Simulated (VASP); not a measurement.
# Ca in VASP: relaxation of the atoms with PBE

Aim: the relaxation of the atoms of Ca with PBE.

Everything below comes from runs of VASP 6.6.1. Logs are shortened: lines on timing, memory, paths and dates and some standing lists are left out, and cuts for length are marked.

## Step 1: The cell of the first run

The cell holds a slab with vacuum, 13 atoms: a = 7.891 Å, b = 7.891 Å, c = 19.443 Å, α = 90.00°, β = 90.00°, γ = 60.00°.

## Step 2: Relaxation of the atoms, PBE

Input file INCAR:

```
PREC     = Accurate       # precision mode
ENCUT    = 520            # plane-wave cutoff, eV
EDIFF    = 1E-6           # SCF threshold, eV
ISMEAR   = 0              # smearing method
SIGMA    = 0.05           # smearing width, eV
LREAL    = F              # projectors in reciprocal space
LASPH    = T              # aspherical terms in the spheres
NELM     = 60             # most SCF steps
ALGO     = Normal         # electronic algorithm
ISIF     = 2              # what is computed and relaxed
LWAVE    = F              # write WAVECAR
LCHARG   = F              # write CHGCAR
GGA      = PE             # functional
IBRION   = 2              # ionic algorithm
NSW      = 80             # ionic steps
EDIFFG   = -0.03          # ionic threshold
KPAR     = 2
```

Input file KPOINTS:

```
Automatic mesh
0
Gamma
  3 3 1
```

Input file POSCAR:

```
Ca
1.0
    7.8913120000      0.0000000000      0.0000000000
    3.9456560000      6.8340760000      0.0000000000
    0.0000000000      0.0000000000     19.4432290000
Ca
13
Selective dynamics
Direct
    0.1666667000      0.1666667000      0.0514318000  F F F
    0.6666667000      0.1666667000      0.0514318000  F F F
    0.1666667000      0.6666667000      0.0514318000  F F F
    0.6666667000      0.6666667000      0.0514318000  F F F
   -0.1666667000      0.3333333000      0.2171252000  T T T
    0.3333333000      0.3333333000      0.2171252000  T T T
   -0.1666667000      0.8333333000      0.2171252000  T T T
    0.3333333000      0.8333333000      0.2171252000  T T T
    0.0000000000      0.0000000000      0.3828186000  T T T
    0.5000000000      0.0000000000      0.3828186000  T T T
    0.0000000000      0.5000000000      0.3828186000  T T T
    0.5000000000      0.5000000000      0.3828186000  T T T
    0.6570622000      0.1894965000      0.5335137000  T T T
```

Potentials or basis: VASP PAW PBE potentials, release 64 (Ca_sv).

On the command line:

```console
$ cat potpaw_PBE.64/Ca_sv/POTCAR > POTCAR
$ mpirun -np 4 vasp_std > vasp.out
```

OUTCAR:

```text
PREC = Accurate
   ENCUT = 520
   EDIFF = 1E-6
   ISMEAR = 0
   LREAL = F
   LASPH = T
   NELM = 60
   ISIF = 2
   GGA = PE
   IBRION = 2
   NSW = 80
   EDIFFG = -0.03

 ion  position               nearest neighbor table
   1  0.167  0.167  0.051-
   2  0.667  0.167  0.051-
   3  0.167  0.667  0.051-
   4  0.667  0.667  0.051-
   5  0.833  0.333  0.217-
   6  0.333  0.333  0.217-
   7  0.833  0.833  0.217-
   8  0.333  0.833  0.217-
   9  0.000  0.000  0.383-
  10  0.500  0.000  0.383-
  11  0.000  0.500  0.383-
  12  0.500  0.500  0.383-
  13  0.657  0.189  0.534-

  LATTYP: Found a hexagonal cell.
 ALAT       =     7.8913114274
 C/A-ratio  =     2.4638780485

  Lattice vectors:

 A1 = (  -3.9456560000,  -6.8340760000,   0.0000000000)
 A2 = (   7.8913120000,   0.0000000000,   0.0000000000)
 A3 = (   0.0000000000,   0.0000000000,  19.4432290000)

Analysis of symmetry for initial positions (statically):
=====================================================================
 Subroutine PRICEL returns:
 Original cell was already a primitive cell.

 Routine SETGRP: Setting up the symmetry group for a
 hexagonal supercell.

 Subroutine GETGRP returns: Found  1 space group operations
 (whereof  1 operations were pure point group operations)
 out of a pool of 24 trial point group operations.

The static configuration has the point symmetry C_1 .

Analysis of symmetry for dynamics (positions and initial velocities):
=====================================================================
 Subroutine PRICEL returns:
 Original cell was already a primitive cell.

 Routine SETGRP: Setting up the symmetry group for a
 hexagonal supercell.

 Subroutine GETGRP returns: Found  1 space group operations
 (whereof  1 operations were pure point group operations)
 out of a pool of 24 trial point group operations.

The dynamic configuration has the point symmetry C_1 .

Analysis of constrained symmetry for selective dynamics:
=====================================================================
 Subroutine PRICEL returns:
 Original cell was already a primitive cell.

 Routine SETGRP: Setting up the symmetry group for a
 hexagonal supercell.

 Subroutine GETGRP returns: Found  1 space group operations
 (whereof  1 operations were pure point group operations)
 out of a pool of 24 trial point group operations.

The constrained configuration has the point symmetry C_1 .

 Subroutine INISYM returns: Found  1 space group operations
 (whereof  1 operations are pure point group operations),
 and found     1 'primitive' translations

----------------------------------------------------------------------------------------

                                     Primitive cell

  volume of cell :    1048.5700

  direct lattice vectors                    reciprocal lattice vectors
     7.891312000  0.000000000  0.000000000     0.126721640 -0.073162780  0.000000000
     3.945656000  6.834076000  0.000000000     0.000000000  0.146325560  0.000000000
     0.000000000  0.000000000 19.443229000     0.000000000  0.000000000  0.051431786

  length of vectors
     7.891312000  7.891311427 19.443229000     0.146325550  0.146325560  0.051431786

  position of ions in fractional coordinates (direct lattice)
     0.166666700  0.166666700  0.051431800
     0.666666700  0.166666700  0.051431800
     0.166666700  0.666666700  0.051431800
     0.666666700  0.666666700  0.051431800
     0.833333300  0.333333300  0.217125200
     0.333333300  0.333333300  0.217125200
     0.833333300  0.833333300  0.217125200
     0.333333300  0.833333300  0.217125200
     0.000000000  0.000000000  0.382818600
     0.500000000  0.000000000  0.382818600
     0.000000000  0.500000000  0.382818600
     0.500000000  0.500000000  0.382818600
     0.657062200  0.189496500  0.533513700

  ion indices of the primitive-cell ions
   primitive index   ion index
                 1           1
                 2           2
                 3           3
                 4           4
                 5           5
                 6           6
                 7           7
                 8           8
                 9           9
                10          10
                11          11
                12          12
                13          13

----------------------------------------------------------------------------------------

 KPOINTS: Automatic mesh

Automatic generation of k-mesh.
 Grid dimensions read from file:
 generate k-points for:    3    3    1

 Generating k-lattice:

  Cartesian coordinates                     Fractional coordinates (reciprocal lattice)
     0.042240547 -0.024387593  0.000000000     0.333333333  0.000000000  0.000000000
     0.000000000  0.048775187  0.000000000     0.000000000  0.333333333  0.000000000
     0.000000000  0.000000000  0.051431786     0.000000000  0.000000000  1.000000000

  Length of vectors
     0.048775183  0.048775187  0.051431786

  Shift w.r.t. Gamma in fractional coordinates (k-lattice)
     0.000000000  0.000000000  0.000000000

 Subroutine IBZKPT returns following result:
 ===========================================

 Found      5 irreducible k-points:

 Following reciprocal coordinates:
            Coordinates               Weight
  0.000000  0.000000  0.000000      1.000000
  0.333333 -0.000000  0.000000      2.000000
  0.333333  0.333333  0.000000      2.000000
  0.000000  0.333333  0.000000      2.000000
 -0.333333  0.333333  0.000000      2.000000
   k-points           NKPTS =      5   k-points in BZ     NKDIM =      5   number of bands    NBANDS=     78
   number of dos      NEDOS =    301   number of ions     NIONS =     13
   total plane-waves  NPLWV = 540000
   dimension x,y,z NGX =    60 NGY =   60 NGZ =  150
   dimension x,y,z NGXF=   120 NGYF=  120 NGZF=  300
   ions per type =              13
   NGX,Y,Z   is equivalent  to a cutoff of  12.64, 12.64, 12.83 a.u.
   NGXF,Y,Z  is equivalent  to a cutoff of  25.28, 25.28, 25.65 a.u.
 SYSTEM =  unknown system
   PREC   = accura    normal or accurate (medium, high low for compatibility)
   ISTART =      0    job   : 0-new  1-cont  2-samecut
   ICHARG =      2    charge: 1-file 2-atom 10-const
   ISPIN  =      1    spin polarized calculation?
   LNONCOLLINEAR =      F non collinear calculations
   LSORBIT =      F    spin-orbit coupling
   LASPH  =      T    aspherical Exc in radial PAW
   ENCUT  =  520.0 eV  38.22 Ry    6.18 a.u.  14.67 14.67 36.15*2*pi/ulx,y,z
   NELM   =     60;   NELMIN=  2; NELMDL= -5     # of ELM steps
   EDIFF  = 0.1E-05   stopping-criterion for ELM
   LREAL  =      F    real-space projection
   EDIFFG = -.3E-01   stopping-criterion for IOM
   NSW    =     80    number of steps for IOM
   IBRION =      2    ionic relax: 0-MD 1-quasi-New 2-CG
   NFREE  =      1    steps in history (QN), initial steepest desc. (CG)
   ISIF   =      2    stress and relaxation
   ISYM   =      2    0-nonsym 1-usesym 2-fastsym
   POTIM  = 0.5000    time-step for ionic-motion
   TEBEG  =    0.0;   TEEND  =   0.0 temperature during run
   PSTRESS=    0.0 pullay stress
   NELECT =     130.0000    total number of electrons
   NUPDOWN=      -1.0000    fix difference up-down
   EMIN   =  10.00;   EMAX   =-10.00  energy-range for DOS
   EFERMI =   0.00;   METHOD = LEGACY
   ISMEAR =     0;   SIGMA  =   0.05  broadening in eV -4-tet -1-fermi 0-gaus
   EFERMI_NEDOS =   21; number of points for ismear=-14 and -15
   IALGO  =     38    algorithm
   IMIX   =      4    mixing-type and parameters
     AMIX     =   0.40;   BMIX     =  1.00
     AMIX_MAG =   1.60;   BMIX_MAG =  1.00
  volume/ion in A,a.u.               =      80.66       544.32
  Fermi-wavevector in a.u.,A,eV,Ry     =   0.816313  1.542608  9.066476  0.666367
  Thomas-Fermi vector in A             =   1.926559
   LORBIT       =      0    0 simple, 1 ext, 2 COOP (PROOUT), +10 PAW based schemes
   GGA     = PE    functional components
   LHFCALC =     F    Hartree Fock is set to
   AEXX    =    0.0000 exact exchange contribution
   IVDW    =     0    specifies the selected vdW correction
   LEPSILON=     F    determine dielectric tensor
   LRPA    =     F    only Hartree local field effects (RPA)
 conjugate gradient relaxation of ions
 non-spin polarized calculation
 Gauss-broadening in eV      SIGMA  =   0.05
  energy-cutoff  :      520.00
  volume of cell :     1048.57
 maximum number of plane-waves:     28275
   NGX = 29   NGY = 29   NGZ = 73

--------------------------------------- Ionic step        1  -------------------------------------------

 number of electron     129.9999995 magnetization

 Free energy of the ion-electron system (eV)
  ---------------------------------------------------
  ext. energy  EPLUGINS =         0.00000000
  ---------------------------------------------------
  free energy    TOTEN  =       -21.10141980 eV

  energy without entropy =      -21.06361924  energy(sigma->0) =      -21.08251952

------------------------ aborting loop because EDIFF is reached ----------------------------------------

  FORCE on cell =-STRESS in cart. coord.  units (eV):
  Direction    XX          YY          ZZ          XY          YZ          ZX
  --------------------------------------------------------------------------------------
  -------------------------------------------------------------------------------------
  Total       -1.9409629     -1.6998147     -3.0778344     -0.0126103     -0.1226181     -0.0069511
  in kB       -2.9657218     -2.5972560     -4.7028207     -0.0192680     -0.1873561     -0.0106211
  external PRESSURE =      -3.4219328 kB  Pullay stress =       0.0000000 kB
[... 122 lines left out ...]
  FREE ENERGIE OF THE ION-ELECTRON SYSTEM (eV)
  ---------------------------------------------------
  free  energy   TOTEN  =       -21.1311041770 eV

  energy  without entropy=      -21.0933263882  energy(sigma->0) =      -21.11221528

[... ionic steps 4 to 11 ...]

--------------------------------------- Ionic step       12  -------------------------------------------

 number of electron     129.9999995 magnetization

------------------------ aborting loop because EDIFF is reached ----------------------------------------
[... 89 lines left out ...]
--------------------------------------- Ionic step       14  -------------------------------------------

 number of electron     129.9999994 magnetization

 Free energy of the ion-electron system (eV)
  ---------------------------------------------------
  ext. energy  EPLUGINS =         0.00000000
  ---------------------------------------------------
  free energy    TOTEN  =       -21.22565477 eV

  energy without entropy =      -21.19500436  energy(sigma->0) =      -21.21032957

 E-fermi :  -0.0991     XC(G=0):  -4.9628

 val. band max:       -0.1289101575   @ k =   0.0000   0.0000   0.0000
 cond. band min:      -0.0619573933   @ k =   0.0000   0.0000   0.0000
 fundamental gap:      0.0669527642
 Fermi energy:        -0.0991025072

 k-point     1 :       0.0000    0.0000    0.0000
  band No.  band energies     occupation
      1     -43.5288      2.00000
      2     -42.6875      2.00000
      3     -42.5625      2.00000
      4     -42.5387      2.00000
      5     -42.5340      2.00000
      6     -42.5319      2.00000
[... 389 lines left out ...]
     76       0.8576      0.00000
     77       0.8702      0.00000
 [bands above 77 left out]

------------------------ aborting loop because EDIFF is reached ----------------------------------------

  FORCE on cell =-STRESS in cart. coord.  units (eV):
  Direction    XX          YY          ZZ          XY          YZ          ZX
  --------------------------------------------------------------------------------------
  -------------------------------------------------------------------------------------
  Total       -1.4473225     -1.2543030     -0.1625397     -0.0108878     -0.0195154     -0.0006237
  in kB       -2.2114570     -1.9165300     -0.2483549     -0.0166362     -0.0298189     -0.0009530
  external PRESSURE =      -1.4587806 kB  Pullay stress =       0.0000000 kB
[... 28 lines left out ...]
  FREE ENERGIE OF THE ION-ELECTRON SYSTEM (eV)
  ---------------------------------------------------
  free  energy   TOTEN  =       -21.2256547693 eV

  energy  without entropy=      -21.1950043613  energy(sigma->0) =      -21.21032957

 reached required accuracy - stopping structural energy minimisation
```

Run time: 47 min. Hardware: 4 MPI ranks of Intel Xeon Platinum 8488C (Sapphire Rapids), shared host; peak memory 0.74 GiB.

Results:

- Free energy: -21.2257 eV
- Energy gained by relaxing: 9.6 meV/atom
- Ionic steps: 14
- Band gap on the k mesh: zero (bands 65 and 66 overlap by 0.01 eV)

Step by step:
```tsv
step	energy change (eV)	largest force on free atoms (eV/Å)	pressure (GPa)
1	0.0000	0.3031	-0.34
2	-0.0085	0.2767	-0.34
3	-0.0297	0.2002	-0.34
4	-0.0533	0.1359	-0.34
5	-0.0559	0.1851	-0.34
6	-0.0663	0.1724	-0.33
7	-0.0894	0.1293	-0.29
8	-0.0967	0.1737	-0.22
9	-0.1003	0.1251	-0.25
10	-0.1125	0.0700	-0.23
11	-0.1183	0.0712	-0.20
12	-0.1206	0.0627	-0.19
13	-0.1225	0.0434	-0.16
14	-0.1242	0.0292	-0.15
```

Final structure:
```
Ca
1.0
     7.89131    0.00000    0.00000
     3.94566    6.83408    0.00000
     0.00000    0.00000   19.44323
Ca
13
Direct
  0.16667 0.16667 0.05143
  0.66667 0.16667 0.05143
  0.16667 0.66667 0.05143
  0.66667 0.66667 0.05143
  0.83597 0.33473 0.20974
  0.32925 0.33467 0.20979
  0.83508 0.82968 0.21010
  0.33308 0.83388 0.20708
  0.99655 0.00262 0.36485
  0.50110 0.00276 0.36514
  0.00001 0.49984 0.38474
  0.49966 0.50081 0.36250
  0.65934 0.18472 0.51704
```

Caveat: there is no dipole correction, which matters where the two faces differ.

The gap in the log of VASP goes by the Fermi energy; the results here count the filled bands.